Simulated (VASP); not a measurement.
Input of a VASP 6.6.1 run:

Contents of INCAR:

```
SYSTEM = LiGe16
ALGO = Normal
EDIFF = 1E-7
ENCUT = 520
GGA = PE
ISIF = 2
ISMEAR = -1
IVDW = 12
LASPH = .TRUE.
LCHARG = .FALSE.
LREAL = Auto
LWAVE = .FALSE.
NBANDS = 128
NELM = 80
PREC = Accurate
SIGMA = 0.15
```

The input KPOINTS:

```
k-points
0
G
  2 2 2
  0 0 0
```

Contents of POSCAR:

```
LiGe16
1.0
    0.0000000000      5.6600000000      5.6600000000
    5.6600000000      0.0000000000      5.6600000000
    5.6600000000      5.6600000000      0.0000000000
Ge Li
16 1
Direct
   -0.0047526502     -0.0795406360     -0.0794169611
    0.1396819788      0.1036925795      0.0545229682
    0.0428710247      0.0212632509      0.4777296820
    0.2181007067      0.1076413428      0.5933303887
   -0.0334098940      0.4681272085      0.0778621908
    0.1409275618      0.6180653710      0.1607862191
   -0.0399028269      0.5012809187      0.5766166078
    0.0212102473      0.6548851590      0.7032950530
    0.4909540636      0.0052650177      0.0007420495
    0.6524116608      0.1302561837      0.0751325088
    0.5793639576      0.0710777385      0.4330388693
    0.6935424028      0.0701501767      0.6536130742
    0.5056625442      0.5772349823     -0.0534717314
    0.6037544170      0.6047968198      0.1621996466
    0.4057243816      0.4654063604      0.5730212014
    0.5823674912      0.6822261484      0.5839045936
    0.9005565371      0.3699558304      0.4303445230
```

Potentials or basis: VASP PAW PBE potentials, release 64 (Ge_d, Li_sv).

Run with:

```bash
$ cat potpaw_PBE.64/Ge_d/POTCAR potpaw_PBE.64/Li_sv/POTCAR > POTCAR
$ mpirun -np 1 vasp_std > vasp.out
```

Q: What does it give for the largest force?

A: 2.357 eV/Å.

Q: What does it give for the dispersion energy per atom?

A: -0.307 eV.

Q: Estimate the band gap on the k mesh.

A: Zero (an odd number of electrons rules out a gap without spin polarisation).

Forces in eV/Å, atoms in the order of the input:
```
Ge   0.296 -0.212  0.620
Ge   0.692 -0.552 -0.904
Ge  -2.264  0.574  0.321
Ge   1.038 -0.451 -0.115
Ge  -1.039  0.143  0.941
Ge   0.050  0.751 -0.781
Ge  -1.224 -0.441 -0.122
Ge   1.321  0.961  1.365
Ge  -0.358  0.953 -1.045
Ge   0.946 -0.336  1.271
Ge  -0.793 -0.383 -0.664
Ge   0.628 -0.407  0.089
Ge  -0.580  0.167 -1.314
Ge   1.629 -0.002 -0.353
Ge  -0.410  0.109  1.086
Ge  -0.254 -0.336  0.026
Li   0.320 -0.539 -0.421
```

Caveat: the k points lie up to 0.48 Å⁻¹ apart, too coarse for converged energies and pressures of a metal; the atoms stand as in a frame of molecular dynamics; an odd number of electrons without spin polarisation forces a metal; a magnetic or distorted state may lie lower.

Cost: the PBE+D3(BJ) single point behind this (17 atoms in its input) needed 8.2 min (wall time) on one MPI rank of AMD EPYC 9R45 (Zen 5). The host was shared with other jobs, which can slow a run.
